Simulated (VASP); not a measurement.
Set up this calculation in VASP 6.6.1, as the native input.

* Task: single point
* Functional: PBE
* Potentials or basis: VASP PAW PBE potentials, release 64 (Ni)
* Cutoff: 600 eV
* k mesh: 13 × 13 × 13
* Occupations: methfessel-paxton, width 0.2 eV
* Spin: collinear spin, ferromagnetic start
* Starting moments: [1.0] μB
* Dipole correction: no
* Further INCAR settings: ALGO = Normal; EDIFF = 1e-06; NBANDS = 15

The structure of Ni lies in POSCAR:

```
Ni
1.0
    0.0000000000      1.7167371037      1.7167371037
    1.7167371037      0.0000000000      1.7167371037
    1.7167371037      1.7167371037      0.0000000000
Ni
1
Direct
    0.0000000000      0.0000000000      0.0000000000
```

One way to write it, as run:

INCAR

```
SYSTEM = Ni
  PREC = Accurate
  ENCUT = 600
  EDIFF = 1E-6
  ISMEAR = 1
  SIGMA = 0.2
  LREAL = .False.
  LASPH = .True.
  NELM = 200
  ALGO = Normal
  ISIF = 2
  LWAVE = .False.
  LCHARG = .False.
  ISPIN = 2
  MAGMOM = 1
  LORBIT = 11
  LMAXMIX = 4
  GGA = PE
  NBANDS = 15
  GGA_COMPAT = .False.
```

KPOINTS

```
regular mesh
0
Gamma
  13 13 13
  0 0 0
```

Potentials or basis: VASP PAW PBE potentials, release 64 (Ni).

Command:

```bash
$ cat potpaw_PBE.64/Ni/POTCAR > POTCAR
$ mpirun -np 1 vasp_std > vasp.out
```

Results of the run:

The pressure is 17.0 GPa. The net moment is 0.62 μB per cell. The site moments are Ni +0.63 μB and the valence electrons inside the program's atomic spheres are Ni 9.45.

Caveat: the cell stands under pressure.

Run time: 28 s on 1 thread of Intel Xeon 8481C, on a shared host, peak memory 0.15 GiB.
